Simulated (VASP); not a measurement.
# ReF4 (Pm-3m) in VASP: relaxation of cell and atoms with PBE

Aim: the relaxation of cell and atoms of ReF4 with PBE.

All numbers are computed with VASP 6.6.1; they aren't measurements. Logs are shortened: lines on timing, memory, paths and dates and some standing lists are left out, and cuts for length are marked.

## 1. The cell of the first run

It takes space group Pm-3m (No. 221, cubic). The conventional cell has a = 3.957 Å, b = 3.957 Å, c = 3.957 Å, α = 90.00°, β = 90.00°, γ = 90.00°. Within 2.6 Å of Re (site symmetry m-3m) lie 6 F at 1.98 Å. F (site symmetry 4/mmm) has 2 Re at 1.98 Å within 2.6 Å. Within 3.7 Å of F (site symmetry m-3m) lie 12 F at 2.80 Å and 8 Re at 3.43 Å.

The cell was generated, and may not be a known phase.

## 2. Relaxation of cell and atoms, PBE, collinear spin

File INCAR:

```
SYSTEM = ReF4
ALGO     = Normal         ! electronic algorithm
EDIFF    = 1E-6           ! SCF threshold, eV
EDIFFG   = -0.01          ! ionic threshold
ENCUT    = 600            ! plane-wave cutoff, eV
GGA      = PE             ! functional
IBRION   = 2              ! ionic algorithm
ISIF     = 3              ! what is computed and relaxed
ISMEAR   = 0              ! smearing method
ISPIN    = 2              ! spin polarisation
LASPH    = .TRUE.         ! aspherical terms in the spheres
LCHARG   = .FALSE.        ! write CHGCAR
LMAXMIX  = 4              ! l up to which the mixer works
LORBIT   = 11             ! projections on sites
LREAL    = .FALSE.        ! projectors in reciprocal space
LWAVE    = .FALSE.        ! write WAVECAR
MAGMOM   = 1.37 0 0 0 0.18 ! initial moments
NELM     = 150            ! most SCF steps
NSW      = 100            ! ionic steps
PREC     = Accurate       ! precision mode
SIGMA    = 0.1            ! smearing width, eV
```

File KPOINTS:

```
k-points
0
G
  10 10 10
  0 0 0
```

File POSCAR:

```
ReF4
1.0
    3.9572874182      0.0000000000      0.0000000000
    0.0000000000      3.9572874182      0.0000000000
    0.0000000000      0.0000000000      3.9572874182
Re F
1 4
Direct
    0.0000000000      0.0000000000      0.0000000000
    0.5000000000      0.0000000000      0.0000000000
    0.0000000000      0.5000000000      0.0000000000
    0.0000000000      0.0000000000      0.5000000000
    0.5000000000      0.5000000000      0.5000000000
```

Potentials or basis: VASP PAW PBE potentials, release 64 (Re, F).

Run with:

```bash
$ cat potpaw_PBE.64/Re/POTCAR potpaw_PBE.64/F/POTCAR > POTCAR
$ mpirun -np 1 vasp_std > vasp.out
```

OUTCAR:

```text
SYSTEM = ReF4
   EDIFF = 1E-6
   EDIFFG = -0.01
   ENCUT = 600
   GGA = PE
   IBRION = 2
   ISIF = 3
   ISMEAR = 0
   ISPIN = 2
   LASPH = .TRUE.
   LORBIT = 11
   LREAL = .FALSE.
   NELM = 150
   NSW = 100
   PREC = Accurate

 ion  position               nearest neighbor table
   1  0.000  0.000  0.000-   2 1.98   3 1.98   4 1.98   4 1.98   3 1.98   2 1.98
   2  0.500  0.000  0.000-   1 1.98   1 1.98
   3  0.000  0.500  0.000-   1 1.98   1 1.98
   4  0.000  0.000  0.500-   1 1.98   1 1.98
   5  0.500  0.500  0.500-

  LATTYP: Found a simple cubic cell.
 ALAT       =     3.9572874182

  Lattice vectors:

 A1 = (   3.9572874182,   0.0000000000,   0.0000000000)
 A2 = (   0.0000000000,   3.9572874182,   0.0000000000)
 A3 = (   0.0000000000,   0.0000000000,   3.9572874182)

Analysis of symmetry for initial positions (statically):
=====================================================================
 Subroutine PRICEL returns:
 Original cell was already a primitive cell.

 Routine SETGRP: Setting up the symmetry group for a
 simple cubic supercell.

 Subroutine GETGRP returns: Found 48 space group operations
 (whereof 48 operations were pure point group operations)
 out of a pool of 48 trial point group operations.

The static configuration has the point symmetry O_h .

Analysis of symmetry for dynamics (positions and initial velocities):
=====================================================================
 Subroutine PRICEL returns:
 Original cell was already a primitive cell.

 Routine SETGRP: Setting up the symmetry group for a
 simple cubic supercell.

 Subroutine GETGRP returns: Found 48 space group operations
 (whereof 48 operations were pure point group operations)
 out of a pool of 48 trial point group operations.

The dynamic configuration has the point symmetry O_h .

Analysis of structural, dynamic, and magnetic symmetry:
=====================================================================
 Subroutine PRICEL returns:
 Original cell was already a primitive cell.

 Routine SETGRP: Setting up the symmetry group for a
 simple cubic supercell.

 Subroutine GETGRP returns: Found 48 space group operations
 (whereof 48 operations were pure point group operations)
 out of a pool of 48 trial point group operations.

The overall configuration has the point symmetry O_h .

 Subroutine INISYM returns: Found 48 space group operations
 (whereof 48 operations are pure point group operations),
 and found     1 'primitive' translations

----------------------------------------------------------------------------------------

                                     Primitive cell

  volume of cell :      61.9716

  direct lattice vectors                    reciprocal lattice vectors
     3.957287418  0.000000000  0.000000000     0.252698350  0.000000000  0.000000000
     0.000000000  3.957287418  0.000000000     0.000000000  0.252698350  0.000000000
     0.000000000  0.000000000  3.957287418     0.000000000  0.000000000  0.252698350

  length of vectors
     3.957287418  3.957287418  3.957287418     0.252698350  0.252698350  0.252698350

  position of ions in fractional coordinates (direct lattice)
     0.000000000  0.000000000  0.000000000
     0.500000000  0.000000000  0.000000000
     0.000000000  0.500000000  0.000000000
     0.000000000  0.000000000  0.500000000
     0.500000000  0.500000000  0.500000000

  ion indices of the primitive-cell ions
   primitive index   ion index
                 1           1
                 2           2
                 3           3
                 4           4
                 5           5

----------------------------------------------------------------------------------------

 KPOINTS: k-points

Automatic generation of k-mesh.
 Grid dimensions read from file:
 generate k-points for:   10   10   10

 Generating k-lattice:

  Cartesian coordinates                     Fractional coordinates (reciprocal lattice)
     0.025269835  0.000000000  0.000000000     0.100000000  0.000000000  0.000000000
     0.000000000  0.025269835  0.000000000     0.000000000  0.100000000  0.000000000
     0.000000000  0.000000000  0.025269835     0.000000000  0.000000000  0.100000000

  Length of vectors
     0.025269835  0.025269835  0.025269835

  Shift w.r.t. Gamma in fractional coordinates (k-lattice)
     0.000000000  0.000000000  0.000000000

 Subroutine IBZKPT returns following result:
 ===========================================

 Found     56 irreducible k-points:

 Following reciprocal coordinates:
            Coordinates               Weight
  0.000000  0.000000  0.000000      1.000000
  0.100000  0.000000  0.000000      6.000000
  0.200000  0.000000  0.000000      6.000000
  0.300000  0.000000  0.000000      6.000000
  0.400000  0.000000  0.000000      6.000000
  0.500000  0.000000  0.000000      3.000000
[... 16 lines left out ...]
  0.200000  0.100000  0.100000     24.000000
  0.300000  0.100000  0.100000     24.000000
 [... further k-points ...]
   k-points           NKPTS =     56   k-points in BZ     NKDIM =     56   number of bands    NBANDS=     22
   number of dos      NEDOS =    301   number of ions     NIONS =      5
   total plane-waves  NPLWV =  32768
   dimension x,y,z NGX =    32 NGY =   32 NGZ =   32
   dimension x,y,z NGXF=    64 NGYF=   64 NGZF=   64
   ions per type =               1   4
   NGX,Y,Z   is equivalent  to a cutoff of  13.44, 13.44, 13.44 a.u.
   NGXF,Y,Z  is equivalent  to a cutoff of  26.89, 26.89, 26.89 a.u.
 SYSTEM =  ReF4
   PREC   = accura    normal or accurate (medium, high low for compatibility)
   ISTART =      0    job   : 0-new  1-cont  2-samecut
   ICHARG =      2    charge: 1-file 2-atom 10-const
   ISPIN  =      2    spin polarized calculation?
   LNONCOLLINEAR =      F non collinear calculations
   LSORBIT =      F    spin-orbit coupling
   LASPH  =      T    aspherical Exc in radial PAW
   ENCUT  =  600.0 eV  44.10 Ry    6.64 a.u.   7.90  7.90  7.90*2*pi/ulx,y,z
   NELM   =    150;   NELMIN=  2; NELMDL= -5     # of ELM steps
   EDIFF  = 0.1E-05   stopping-criterion for ELM
   LREAL  =      F    real-space projection
   EDIFFG = -.1E-01   stopping-criterion for IOM
   NSW    =    100    number of steps for IOM
   IBRION =      2    ionic relax: 0-MD 1-quasi-New 2-CG
   NFREE  =      1    steps in history (QN), initial steepest desc. (CG)
   ISIF   =      3    stress and relaxation
   ISYM   =      2    0-nonsym 1-usesym 2-fastsym
   POTIM  = 0.5000    time-step for ionic-motion
   TEBEG  =    0.0;   TEEND  =   0.0 temperature during run
   PSTRESS=    0.0 pullay stress
   NELECT =      35.0000    total number of electrons
   NUPDOWN=      -1.0000    fix difference up-down
   EMIN   =  10.00;   EMAX   =-10.00  energy-range for DOS
   EFERMI =   0.00;   METHOD = LEGACY
   ISMEAR =     0;   SIGMA  =   0.10  broadening in eV -4-tet -1-fermi 0-gaus
   EFERMI_NEDOS =   21; number of points for ismear=-14 and -15
   IALGO  =     38    algorithm
   IMIX   =      4    mixing-type and parameters
     AMIX     =   0.40;   BMIX     =  1.00
     AMIX_MAG =   1.60;   BMIX_MAG =  1.00
  volume/ion in A,a.u.               =      12.39        83.64
  Fermi-wavevector in a.u.,A,eV,Ry     =   1.353214  2.557204 24.914839  1.831189
  Thomas-Fermi vector in A             =   2.480488
   LORBIT       =     11    0 simple, 1 ext, 2 COOP (PROOUT), +10 PAW based schemes
   GGA     = PE    functional components
   LHFCALC =     F    Hartree Fock is set to
   AEXX    =    0.0000 exact exchange contribution
   IVDW    =     0    specifies the selected vdW correction
   LEPSILON=     F    determine dielectric tensor
   LRPA    =     F    only Hartree local field effects (RPA)
 conjugate gradient relaxation of ions
 spin polarized calculation
 Gauss-broadening in eV      SIGMA  =   0.10
  energy-cutoff  :      600.00
  volume of cell :       61.97
 maximum number of plane-waves:      2103
 NGX is ok and might be reduce to    32

--------------------------------------- Ionic step        1  -------------------------------------------

 number of electron      34.9999983 magnetization       2.0134983

 Free energy of the ion-electron system (eV)
  ---------------------------------------------------
  ext. energy  EPLUGINS =         0.00000000
  ---------------------------------------------------
  free energy    TOTEN  =       -26.08483899 eV

  energy without entropy =      -26.06205131  energy(sigma->0) =      -26.07344515

------------------------ aborting loop because EDIFF is reached ----------------------------------------

  FORCE on cell =-STRESS in cart. coord.  units (eV):
  Direction    XX          YY          ZZ          XY          YZ          ZX
  --------------------------------------------------------------------------------------
  -------------------------------------------------------------------------------------
  Total       -0.3482362     -0.3482362     -0.3482362     -0.0000000      0.0000000     -0.0000000
  in kB       -9.0030936     -9.0030936     -9.0030936     -0.0000000      0.0000000     -0.0000000
  external PRESSURE =      -9.0030936 kB  Pullay stress =       0.0000000 kB
[... 63 lines left out ...]
  energy  without entropy=      -26.0657150118  energy(sigma->0) =      -26.07583414

--------------------------------------- Ionic step        3  -------------------------------------------

 number of electron      34.9999972 magnetization       1.9702523

 Free energy of the ion-electron system (eV)
  ---------------------------------------------------
  ext. energy  EPLUGINS =         0.00000000
  ---------------------------------------------------
  free energy    TOTEN  =       -26.08613643 eV

  energy without entropy =      -26.06518745  energy(sigma->0) =      -26.07566194

 E-fermi :   1.2245     XC(G=0): -10.1873

 val. band max:        1.2236272905   @ k =   0.4000   0.3000   0.1000
 cond. band min:       1.2277490187   @ k =   0.4000   0.3000   0.2000
 fundamental gap:      0.0041217282
 Fermi energy:         1.2244546254

 spin component 1

 k-point     1 :       0.0000    0.0000    0.0000
  band No.  band energies     occupation
      1     -24.4664      1.00000
      2     -24.0703      1.00000
      3     -24.0703      1.00000
      4     -17.7037      1.00000
      5      -6.2792      1.00000
      6      -6.2792      1.00000
[... 589 lines left out ...]
     21       3.6916      0.00000
     22       7.2206      0.00000

 [... further k-points ...]

 spin component 2

 k-point     1 :       0.0000    0.0000    0.0000
  band No.  band energies     occupation
      1     -24.3131      1.00000
      2     -23.9192      1.00000
      3     -23.9192      1.00000
      4     -17.4610      1.00000
      5      -6.1989      1.00000
      6      -6.1989      1.00000
[... 623 lines left out ...]
  FREE ENERGIE OF THE ION-ELECTRON SYSTEM (eV)
  ---------------------------------------------------
  free  energy   TOTEN  =       -26.0861364326 eV

  energy  without entropy=      -26.0651874546  energy(sigma->0) =      -26.07566194

 reached required accuracy - stopping structural energy minimisation

 total charge

# of ion       s       p       d       tot
------------------------------------------
    1        0.399   0.557   4.469   5.425
    2        1.729   4.361   0.000   6.091
    3        1.729   4.361   0.000   6.091
    4        1.729   4.361   0.000   6.091
    5        1.732   4.281   0.000   6.014
--------------------------------------------------
tot          7.320  17.923   4.469  29.712

 magnetization (x)

# of ion       s       p       d       tot
------------------------------------------
    1        0.010   0.007   1.514   1.532
    2       -0.000   0.074   0.000   0.074
    3       -0.000   0.074   0.000   0.074
    4       -0.000   0.074   0.000   0.074
    5        0.001   0.128   0.000   0.129
--------------------------------------------------
tot          0.010   0.356   1.514   1.881
```

Wall time 2.3 min (1 thread of Intel Xeon 6975P-C (Granite Rapids), shared host); peak memory 0.31 GiB.

Results:

| Property | Result |
| --- | --- |
| Free energy | -26.0861 eV |
| Relaxed volume | 12.30 Å³/atom |
| Relaxed cell | a = 3.948 Å, b = 3.948 Å, c = 3.948 Å, α = 90.00°, β = 90.00°, γ = 90.00° |
| Space group after relaxing (to 0.1 Å) | Pm-3m (No. 221) |
| Energy gained by relaxing | 0.3 meV/atom |
| Ionic steps | 3 |
| Pressure after relaxing | 0.0 GPa |
| Net moment | 1.97 μB per cell |
| Site moments | Re +1.53; F +0.07, +0.13 (each value once) μB |
| Valence electrons inside the program's atomic spheres | Re 5.42; F 6.09, 6.01 (each value once) |

The path:
| step | energy change (eV) | largest force (eV/Å) | pressure (GPa) | volume (Å³) |
| --- | --- | --- | --- | --- |
| 1 | 0.0000 | 0.0000 | -0.90 | 61.97 |
| 2 | -0.0011 | 0.0000 | 0.36 | 61.35 |
| 3 | -0.0013 | 0.0000 | -0.01 | 61.52 |

Final structure:
```
CELL_PARAMETERS angstrom
3.94758 0.00000 0.00000
0.00000 3.94758 0.00000
0.00000 0.00000 3.94758
ATOMIC_POSITIONS crystal
Re 0.00000 0.00000 0.00000
F 0.50000 0.00000 0.00000
F 0.00000 0.50000 0.00000
F 0.00000 0.00000 0.50000
F 0.50000 0.50000 0.50000
```

Levels at points of the mesh, in eV from the Fermi level:
Spin up:
```csv
k point,band 17,band 18,band 19,band 20,band 21,band 22
"(0.00, 0.00, 0.00)",-0.25,-0.25,-0.25,0.46,0.46,3.94
"(0.50, 0.00, 0.00)",-0.64,-0.26,-0.26,0.48,2.62,7.68
"(0.50, 0.50, 0.00)",-0.47,-0.45,0.45,1.41,5.38,9.02
"(0.50, 0.50, 0.50)",0.48,0.48,0.48,5.39,5.39,10.33
```
Spin down:
| k point | band 12 | band 13 | band 14 | band 15 | band 16 | band 17 | band 18 | band 19 | band 20 | band 21 |
| --- | --- | --- | --- | --- | --- | --- | --- | --- | --- | --- |
| (0.00, 0.00, 0.00) | -5.36 | -5.36 | -0.90 | -0.90 | -0.90 | -0.02 | -0.02 | -0.02 | 1.19 | 1.19 |
| (0.50, 0.00, 0.00) | -5.44 | -5.44 | -0.86 | -0.55 | -0.15 | -0.15 | 0.71 | 0.71 | 1.21 | 3.32 |
| (0.50, 0.50, 0.00) | -5.80 | -4.76 | -0.25 | -0.25 | -0.23 | 0.67 | 0.67 | 1.69 | 2.14 | 5.94 |
| (0.50, 0.50, 0.50) | -4.76 | -4.76 | -0.08 | -0.08 | -0.08 | 1.71 | 1.71 | 1.71 | 5.95 | 5.95 |

Caveat: spin-orbit coupling is left out, which moves the levels of the heavy elements.
